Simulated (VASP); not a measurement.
Sn, 2 atoms in the cell. The structure is tetragonal, space group I4_1/amd (No. 141). The conventional cell has a = 5.534 Å, b = 5.534 Å, c = 3.612 Å, α = 90.00°, β = 90.00°, γ = 90.00°. Within 3.9 Å of Sn (site symmetry -4m2) lie 10 Sn at 2.91 to 3.87 Å.  This cell differs from its parent crystal: ratio of the length along z to the lengths across it x 1.2, volume and fractional coordinates fixed.

| Quantity | Value |
| --- | --- |
| Program | VASP 6.6.1 |
| Task | single point |
| Functional | PBE |
| Potentials or basis | VASP PAW PBE potentials, release 64 (Sn_d) |
| Cutoff | 520 eV |
| k mesh | 18 × 18 × 18 |
| Occupations | methfessel-paxton, width 0.2 eV |
| Spin | no spin polarisation |
| Dipole correction | no |
| Further INCAR settings | ALGO = Fast; EDIFF = 1e-06; NBANDS = 21 |

Potentials or basis: VASP PAW PBE potentials, release 64 (Sn_d).

Command:

```sh
$ cat potpaw_PBE.64/Sn_d/POTCAR > POTCAR
$ mpirun -np 1 vasp_std > vasp.out
```

Hardware: 1 thread of Intel(R) Xeon(R) 6975P-C (Granite Rapids), on a shared host.

Question: Estimate the wall time of this run.

Answer: Wall time 2.8 min on 1 thread of Intel(R) Xeon(R) 6975P-C (Granite Rapids), on a shared host, peak memory 0.51 GiB. Counts: scf iterations 13, k points 480.
